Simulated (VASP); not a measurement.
# SiC (F-43m) in VASP: notebook

The runs below take SiC through single point, relaxation of cell and atoms, with PBE.

Everything below comes from runs of VASP 6.6.1. Logs are shortened: lines on timing, memory, paths and dates and some standing lists are left out, and cuts for length are marked.

## Step 1: The cell of the first run

It takes space group F-43m (No. 216, cubic). Conventional cell: a = 4.380 Å, b = 4.380 Å, c = 4.380 Å, α = 90.00°, β = 90.00°, γ = 90.00°. Si (site symmetry -43m) has 4 C at 1.90 Å within 2.5 Å. C (site symmetry -43m) has 4 Si at 1.90 Å within 2.5 Å.

## Step 2: Single point, PBE

INCAR reads:

```
SYSTEM = SiC
PREC     = Accurate       ! precision mode
ENCUT    = 600            ! plane-wave cutoff, eV
EDIFF    = 1E-6           ! SCF threshold, eV
ISMEAR   = 0              ! smearing method
SIGMA    = 0.02           ! smearing width, eV
LREAL    = .False.        ! projectors in reciprocal space
LASPH    = .True.         ! aspherical terms in the spheres
NELM     = 120            ! most SCF steps
ALGO     = Normal         ! electronic algorithm
ISIF     = 2              ! what is computed and relaxed
LWAVE    = .False.        ! write WAVECAR
LCHARG   = .False.        ! write CHGCAR
GGA      = PE             ! functional
NBANDS   = 11             ! bands
GGA_COMPAT= .False.
```

KPOINTS reads:

```
regular mesh
0
Gamma
  10 10 10
  0 0 0
```

POSCAR reads:

```
SiC
1.0
    0.0000000000      2.1898716704      2.1898716704
    2.1898716704      0.0000000000      2.1898716704
    2.1898716704      2.1898716704      0.0000000000
Si C
1 1
Direct
    0.0000000000      0.0000000000      0.0000000000
    0.2500000000      0.2500000000      0.2500000000
```

Potentials or basis: VASP PAW PBE potentials, release 64 (Si, C).

Run with:

```console
> cat potpaw_PBE.64/Si/POTCAR potpaw_PBE.64/C/POTCAR > POTCAR
> mpirun -np 1 vasp_std > vasp.out
```

OUTCAR:

```text
SYSTEM = SiC
   PREC = Accurate
   ENCUT = 600
   EDIFF = 1E-6
   ISMEAR = 0
   LREAL = .False.
   LASPH = .True.
   NELM = 120
   ISIF = 2
   GGA = PE

 ion  position               nearest neighbor table
   1  0.000  0.000  0.000-   2 1.90   2 1.90   2 1.90   2 1.90
   2  0.250  0.250  0.250-   1 1.90   1 1.90   1 1.90   1 1.90

  LATTYP: Found a face centered cubic cell.
 ALAT       =     4.3797433408

  Lattice vectors:

 A1 = (   0.0000000000,   2.1898716704,   2.1898716704)
 A2 = (   2.1898716704,   0.0000000000,   2.1898716704)
 A3 = (   2.1898716704,   2.1898716704,   0.0000000000)

Analysis of symmetry for initial positions (statically):
=====================================================================
 Subroutine PRICEL returns:
 Original cell was already a primitive cell.

 Routine SETGRP: Setting up the symmetry group for a
 face centered cubic supercell.

 Subroutine GETGRP returns: Found 24 space group operations
 (whereof 24 operations were pure point group operations)
 out of a pool of 48 trial point group operations.

The static configuration has the point symmetry T_d .

Analysis of symmetry for dynamics (positions and initial velocities):
=====================================================================
 Subroutine PRICEL returns:
 Original cell was already a primitive cell.

 Routine SETGRP: Setting up the symmetry group for a
 face centered cubic supercell.

 Subroutine GETGRP returns: Found 24 space group operations
 (whereof 24 operations were pure point group operations)
 out of a pool of 48 trial point group operations.

The dynamic configuration has the point symmetry T_d .

 Subroutine INISYM returns: Found 24 space group operations
 (whereof 24 operations are pure point group operations),
 and found     1 'primitive' translations

----------------------------------------------------------------------------------------

                                     Primitive cell

  volume of cell :      21.0032

  direct lattice vectors                    reciprocal lattice vectors
     0.000000000  2.189871670  2.189871670    -0.228323882  0.228323882  0.228323882
     2.189871670  0.000000000  2.189871670     0.228323882 -0.228323882  0.228323882
     2.189871670  2.189871670  0.000000000     0.228323882  0.228323882 -0.228323882

  length of vectors
     3.096946216  3.096946216  3.096946216     0.395468564  0.395468564  0.395468564

  position of ions in fractional coordinates (direct lattice)
     0.000000000  0.000000000  0.000000000
     0.250000000  0.250000000  0.250000000

  ion indices of the primitive-cell ions
   primitive index   ion index
                 1           1
                 2           2

----------------------------------------------------------------------------------------

 KPOINTS: regular mesh

Automatic generation of k-mesh.
 Grid dimensions read from file:
 generate k-points for:   10   10   10

 Generating k-lattice:

  Cartesian coordinates                     Fractional coordinates (reciprocal lattice)
    -0.022832388  0.022832388  0.022832388     0.100000000  0.000000000  0.000000000
     0.022832388 -0.022832388  0.022832388     0.000000000  0.100000000  0.000000000
     0.022832388  0.022832388 -0.022832388     0.000000000  0.000000000  0.100000000

  Length of vectors
     0.039546856  0.039546856  0.039546856

  Shift w.r.t. Gamma in fractional coordinates (k-lattice)
     0.000000000  0.000000000  0.000000000

 Subroutine IBZKPT returns following result:
 ===========================================

 Found     47 irreducible k-points:

 Following reciprocal coordinates:
            Coordinates               Weight
  0.000000  0.000000  0.000000      1.000000
  0.100000  0.000000  0.000000      8.000000
  0.200000  0.000000  0.000000      8.000000
  0.300000  0.000000  0.000000      8.000000
  0.400000  0.000000  0.000000      8.000000
  0.500000  0.000000  0.000000      4.000000
[... 16 lines left out ...]
  0.300000  0.300000  0.000000      6.000000
  0.400000  0.300000  0.000000     24.000000
 [... further k-points ...]
   k-points           NKPTS =     47   k-points in BZ     NKDIM =     47   number of bands    NBANDS=     11
   number of dos      NEDOS =    301   number of ions     NIONS =      2
   total plane-waves  NPLWV =  21952
   dimension x,y,z NGX =    28 NGY =   28 NGZ =   28
   dimension x,y,z NGXF=    56 NGYF=   56 NGZF=   56
   ions per type =               1   1
   NGX,Y,Z   is equivalent  to a cutoff of  15.03, 15.03, 15.03 a.u.
   NGXF,Y,Z  is equivalent  to a cutoff of  30.06, 30.06, 30.06 a.u.
 SYSTEM =  SiC
   PREC   = accura    normal or accurate (medium, high low for compatibility)
   ISTART =      0    job   : 0-new  1-cont  2-samecut
   ICHARG =      2    charge: 1-file 2-atom 10-const
   ISPIN  =      1    spin polarized calculation?
   LNONCOLLINEAR =      F non collinear calculations
   LSORBIT =      F    spin-orbit coupling
   LASPH  =      T    aspherical Exc in radial PAW
   ENCUT  =  600.0 eV  44.10 Ry    6.64 a.u.   6.19  6.19  6.19*2*pi/ulx,y,z
   NELM   =    120;   NELMIN=  2; NELMDL= -5     # of ELM steps
   EDIFF  = 0.1E-05   stopping-criterion for ELM
   LREAL  =      F    real-space projection
   EDIFFG = 0.1E-04   stopping-criterion for IOM
   NSW    =      0    number of steps for IOM
   IBRION =     -1    ionic relax: 0-MD 1-quasi-New 2-CG
   NFREE  =      0    steps in history (QN), initial steepest desc. (CG)
   ISIF   =      2    stress and relaxation
   ISYM   =      2    0-nonsym 1-usesym 2-fastsym
   POTIM  = 0.5000    time-step for ionic-motion
   TEBEG  =    0.0;   TEEND  =   0.0 temperature during run
   PSTRESS=    0.0 pullay stress
   NELECT =       8.0000    total number of electrons
   NUPDOWN=      -1.0000    fix difference up-down
   EMIN   =  10.00;   EMAX   =-10.00  energy-range for DOS
   EFERMI =   0.00;   METHOD = LEGACY
   ISMEAR =     0;   SIGMA  =   0.02  broadening in eV -4-tet -1-fermi 0-gaus
   EFERMI_NEDOS =   21; number of points for ismear=-14 and -15
   IALGO  =     38    algorithm
   IMIX   =      4    mixing-type and parameters
     AMIX     =   0.40;   BMIX     =  1.00
     AMIX_MAG =   1.60;   BMIX_MAG =  1.00
  volume/ion in A,a.u.               =      10.50        70.87
  Fermi-wavevector in a.u.,A,eV,Ry     =   1.186705  2.242548 19.160665  1.408269
  Thomas-Fermi vector in A             =   2.322872
   LORBIT       =      0    0 simple, 1 ext, 2 COOP (PROOUT), +10 PAW based schemes
   GGA     = PE    functional components
   LHFCALC =     F    Hartree Fock is set to
   AEXX    =    0.0000 exact exchange contribution
   IVDW    =     0    specifies the selected vdW correction
   LEPSILON=     F    determine dielectric tensor
   LRPA    =     F    only Hartree local field effects (RPA)
 non-spin polarized calculation
 Gauss-broadening in eV      SIGMA  =   0.02
  energy-cutoff  :      600.00
  volume of cell :       21.00
 maximum number of plane-waves:       725
 NGX is ok and might be reduce to    28

 number of electron       8.0000000 magnetization

 Free energy of the ion-electron system (eV)
  ---------------------------------------------------
  ext. energy  EPLUGINS =         0.00000000
  ---------------------------------------------------
  free energy    TOTEN  =       -15.06218781 eV

  energy without entropy =      -15.06218781  energy(sigma->0) =      -15.06218781

 E-fermi :   8.0343     XC(G=0): -11.2911

 val. band max:        7.9395627595   @ k =   0.0000   0.0000   0.0000
 cond. band min:       9.3106112279   @ k =   0.5000   0.5000   0.0000
 fundamental gap:      1.3710484684
 Fermi energy:         8.0343366354

 k-point     1 :       0.0000    0.0000    0.0000
  band No.  band energies     occupation
      1      -7.3468      2.00000
      2       7.9396      2.00000
      3       7.9396      2.00000
      4       7.9396      2.00000
      5      13.9982      0.00000
      6      15.1446      0.00000
      7      15.1446      0.00000
      8      15.1446      0.00000
      9      22.3600      0.00000
     10      22.3600      0.00000
     11      24.1899      0.00000

 k-point     2 :       0.1000    0.0000    0.0000
  band No.  band energies     occupation
      1      -7.1538      2.00000
      2       6.9330      2.00000
      3       7.8063      2.00000
      4       7.8063      2.00000
      5      14.2812      0.00000
      6      15.3857      0.00000
      7      15.3857      0.00000
      8      15.3994      0.00000
      9      21.4261      0.00000
     10      21.4261      0.00000
     11      24.0908      0.00000

 k-point     3 :       0.2000    0.0000    0.0000
  band No.  band energies     occupation
      1      -6.5834      2.00000
      2       4.8278      2.00000
      3       7.5006      2.00000
      4       7.5006      2.00000
      5      14.0115      0.00000
      6      15.7482      0.00000
      7      15.7482      0.00000
      8      16.5842      0.00000
      9      20.7660      0.00000
     10      20.7660      0.00000
     11      23.2145      0.00000

 k-point     4 :       0.3000    0.0000    0.0000
  band No.  band energies     occupation
      1      -5.6716      2.00000
      2       2.5378      2.00000
      3       7.1857      2.00000
      4       7.1857      2.00000
      5      13.6031      0.00000
      6      15.6302      0.00000
      7      15.6302      0.00000
      8      17.5759      0.00000
      9      21.5622      0.00000
     10      21.5622      0.00000
     11      22.9274      0.00000
[... 239 lines left out ...]
 k-point    22 :      -0.2000    0.2000    0.0000
  band No.  band energies     occupation
      1      -5.3655      2.00000
      2       3.1625      2.00000
      3       4.7518      2.00000
      4       7.2925      2.00000
      5      14.4255      0.00000
      6      15.8198      0.00000
      7      16.2211      0.00000
      8      16.9759      0.00000
      9      19.4073      0.00000
     10      23.2140      0.00000
     11      26.9250      0.00000

 k-point    23 :       0.3000    0.3000    0.0000
  band No.  band energies     occupation
      1      -5.1022      2.00000
      2       3.5857      2.00000
      3       5.5988      2.00000
      4       5.5988      2.00000
      5      11.0841      0.00000
      6      13.4957      0.00000
      7      19.3279      0.00000
      8      19.3279      0.00000
      9      20.1788      0.00000
     10      24.9165      0.00000
     11      29.4715      0.00000

 k-point    24 :       0.4000    0.3000    0.0000
  band No.  band energies     occupation
      1      -4.2453      2.00000
      2       2.3763      2.00000
      3       4.8185      2.00000
      4       5.3386      2.00000
      5      10.7984      0.00000
      6      13.5027      0.00000
      7      19.4019      0.00000
      8      19.7306      0.00000
      9      21.5328      0.00000
     10      25.8800      0.00000
     11      28.9669      0.00000

 [... further k-points ...]
[... 5 lines left out ...]
  --------------------------------------------------------------------------------------
  -------------------------------------------------------------------------------------
  Total       -0.0242537     -0.0242537     -0.0242537      0.0000000      0.0000000      0.0000000
  in kB       -1.8501306     -1.8501306     -1.8501306      0.0000000      0.0000000      0.0000000
  external PRESSURE =      -1.8501306 kB  Pullay stress =       0.0000000 kB

 VOLUME and BASIS-vectors are now :
 -----------------------------------------------------------------------------
  energy-cutoff  :      600.00
  volume of cell :       21.00
      direct lattice vectors                 reciprocal lattice vectors
     0.000000000  2.189871670  2.189871670    -0.228323882  0.228323882  0.228323882
     2.189871670  0.000000000  2.189871670     0.228323882 -0.228323882  0.228323882
     2.189871670  2.189871670  0.000000000     0.228323882  0.228323882 -0.228323882

 POSITION                                       TOTAL-FORCE (eV/Angst)
 -----------------------------------------------------------------------------------
      0.00000      0.00000      0.00000        -0.000000     -0.000000      0.000000
      1.09494      1.09494      1.09494         0.000000      0.000000     -0.000000
 -----------------------------------------------------------------------------------
    total drift:                               -0.000000     -0.000000     -0.000000

  FREE ENERGIE OF THE ION-ELECTRON SYSTEM (eV)
  ---------------------------------------------------
  free  energy   TOTEN  =       -15.0621878063 eV

  energy  without entropy=      -15.0621878063  energy(sigma->0) =      -15.06218781
```

Wall time 15 s (1 thread of Intel Xeon 8481C, shared host); peak memory 0.15 GiB.

What came out:

* Free energy: -15.0622 eV
* Pressure: -0.2 GPa
* Band gap on the k mesh: 1.37 eV (least direct gap 4.53 eV)

Levels at points of the mesh, in eV from the valence-band top:
```csv
k point,band 1,band 2,band 3,band 4,band 5,band 6,band 7,band 8,band 9
"(0.00, 0.00, 0.00)",-15.29,0.00,0.00,0.00,6.06,7.21,7.21,7.21,14.42
"(0.50, 0.00, 0.00)",-11.78,-8.45,-1.05,-1.05,5.30,7.17,7.17,9.97,16.02
"(0.50, 0.50, 0.00)",-10.34,-7.75,-3.16,-3.16,1.37,4.27,13.86,13.86,14.59
```

## Step 3: Single point, PBE

This run uses another cell than the first one, of 10.32 Å³/atom.

INCAR reads:

```
SYSTEM = SiC
  PREC = Accurate
  ENCUT = 600
  EDIFF = 1E-6
  ISMEAR = 0
  SIGMA = 0.1
  LREAL = .False.
  LASPH = .True.
  NELM = 120
  ALGO = Normal
  ISIF = 2
  LWAVE = .False.
  LCHARG = .False.
  GGA = PE
  NBANDS = 11
  GGA_COMPAT = .False.
```

KPOINTS reads:

```
regular mesh
0
Gamma
  8 8 8
  0 0 0
```

POSCAR reads:

```
SiC
1.0
    0.0000000000      2.1769966200      2.1769966200
    2.1769966200      0.0000000000      2.1769966200
    2.1769966200      2.1769966200      0.0000000000
Si C
1 1
Direct
    0.0000000000      0.0000000000      0.0000000000
    0.2500000000      0.2500000000      0.2500000000
```

Potentials or basis: VASP PAW PBE potentials, release 64 (Si, C).

Run with:

```console
> cat potpaw_PBE.64/Si/POTCAR potpaw_PBE.64/C/POTCAR > POTCAR
> mpirun -np 1 vasp_std > vasp.out
```

Wall time 6.6 s (1 thread of Intel Xeon 8481C, shared host); peak memory 0.15 GiB.

The run converged. Its results:

| Quantity | Value |
| --- | --- |
| Free energy | -15.0568 eV |
| Pressure | 3.7 GPa |
| Band gap on the k mesh | 1.35 eV (least direct gap 4.54 eV) |

Levels at points of the mesh, in eV from the valence-band top:
| k point | band 1 | band 2 | band 3 | band 4 | band 5 | band 6 | band 7 | band 8 | band 9 |
| --- | --- | --- | --- | --- | --- | --- | --- | --- | --- |
| (0.00, 0.00, 0.00) | -15.43 | 0.00 | 0.00 | 0.00 | 6.27 | 7.33 | 7.33 | 7.33 | 14.52 |
| (0.50, 0.00, 0.00) | -11.85 | -8.55 | -1.05 | -1.05 | 5.46 | 7.24 | 7.24 | 10.07 | 16.23 |
| (0.50, 0.50, 0.00) | -10.39 | -7.80 | -3.19 | -3.19 | 1.35 | 4.33 | 14.07 | 14.07 | 14.82 |

Caveat: the cell stands under pressure.

## Step 4: Relaxation of cell and atoms, PBE

This run uses another cell than the first one, of 10.32 Å³/atom.

INCAR reads:

```
SYSTEM = SiC
  PREC = Accurate
  ENCUT = 600
  EDIFF = 1E-7
  ISMEAR = 0
  SIGMA = 0.02
  LREAL = .FALSE.
  LASPH = .TRUE.
  NELM = 120
  ALGO = Normal
  ISIF = 3
  LWAVE = .FALSE.
  LCHARG = .FALSE.
  GGA = PE
  IBRION = 2
  NSW = 100
  EDIFFG = -0.002
  GGA_COMPAT = .FALSE.
  NELMIN = 4
```

KPOINTS reads:

```
Automatic mesh
0
G
  10 10 10
  0 0 0
```

POSCAR is that of step 3.

Run with:

```console
> cat potpaw_PBE.64/Si/POTCAR potpaw_PBE.64/C/POTCAR > POTCAR
> mpirun -np 1 vasp_std > vasp.out
```

It took 25 s on 1 thread of Intel Xeon 8481C, shared host; peak memory 0.15 GiB.

Results (log left out):

```yaml
Free_energy: -15.0618 eV
Relaxed_volume: 10.49 Å³/atom
Relaxed_cell: a = 3.096 Å, b = 3.096 Å, c = 3.096 Å, α = 60.00°, β = 60.00°, γ = 60.00°
Space_group_after_relaxing_to_0.1_Å: F-43m (No. 216)
Energy_gained_by_relaxing: 2.0 meV/atom
Ionic_steps: 3
Pressure_after_relaxing: 0.0 GPa
Band_gap_on_the_k_mesh: 1.37 eV (least direct gap 4.53 eV)
```

Step by step:
| step | energy change (eV) | largest force (eV/Å) | pressure (GPa) | volume (Å³) |
| --- | --- | --- | --- | --- |
| 1 | 0.0000 | 0.0000 | 3.70 | 20.63 |
| 2 | 0.0002 | 0.0000 | -3.56 | 21.35 |
| 3 | -0.0040 | 0.0000 | 0.00 | 20.99 |

Final structure:
```xyz
2
Lattice="0.0000 2.1893 2.1893 2.1893 0.0000 2.1893 2.1893 2.1893 0.0000" Properties=species:S:1:pos:R:3 pbc="T T T"
Si    0.0000    0.0000    0.0000
C     1.0946    1.0946    1.0946
```

Levels at points of the mesh, in eV from the valence-band top:
```tsv
k point	band 2	band 3	band 4	band 5	band 6	band 7
(0.00, 0.00, 0.00)	0.00	0.00	0.00	6.07	7.21	7.21
(0.50, 0.00, 0.00)	-8.46	-1.05	-1.05	5.31	7.17	7.17
(0.50, 0.50, 0.00)	-7.75	-3.16	-3.16	1.37	4.27	13.87
```

## Step 5: The runs side by side

```tsv
task	cell	k mesh	smearing	gap on the mesh (eV)	pressure (GPa)
single point	a = 3.097 Å, angles 60.0°, 2 atoms	10 × 10 × 10	gaussian 0.02 eV	1.37	-0.2
single point	a = 3.079 Å, angles 60.0°, 2 atoms	8 × 8 × 8	gaussian 0.1 eV	1.35	3.7
relaxation of cell and atoms	relaxed from a = 3.079 Å, angles 60.0°, 2 atoms	10 × 10 × 10	gaussian 0.02 eV	1.37	0.0
```

Alike in all rows: level PBE; potentials or basis VASP PAW PBE potentials, release 64 (Si, C); no spin polarisation; cutoff (eV) 600.

Caveats: the cell stands under pressure (at least some runs).

Total energies depend on the potentials used, so only differences within one code and one set of settings carry meaning.
